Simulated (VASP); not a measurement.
A run of VASP 6.6.1 is set up as follows.

File INCAR:

```
PREC = Accurate
ENCUT = 500
EDIFF = 1E-6
ISMEAR = 0
SIGMA = 0.02
LREAL = F
LASPH = T
NELM = 120
ALGO = Normal
ISIF = 2
LWAVE = F
LCHARG = T
GGA = PE
LELF = T
LVHAR = T
NBANDS = 15
GGA_COMPAT = F
```

File KPOINTS:

```
Automatic mesh
0
Gamma
  6 6 6
```

File POSCAR:

```
CsCl
1.0
    0.0000000000      3.5346563354      3.5346563354
    3.5346563354      0.0000000000      3.5346563354
    3.5346563354      3.5346563354      0.0000000000
Cs Cl
1 1
Direct
    0.0000000000      0.0000000000      0.0000000000
    0.5000000000      0.5000000000      0.5000000000
```

Potentials or basis: VASP PAW PBE potentials, release 64 (Cs_sv, Cl).

Run with:

```sh
$ cat potpaw_PBE.64/Cs_sv/POTCAR potpaw_PBE.64/Cl/POTCAR > POTCAR
$ mpirun -np 1 vasp_std > vasp.out
```

(1) Predict the pressure.

(2) Predict the band gap on the k mesh.

Answers

(1) 0.0 GPa.

(2) 4.84 eV, indirect (least direct gap 4.85 eV).

Caveat: spin-orbit coupling is left out, which moves the levels of the heavy elements.

Time and hardware: the PBE single point behind this (2 atoms in its input) took 18 s on one MPI rank of Intel Xeon Platinum 8488C (Sapphire Rapids). The host was shared with other jobs.
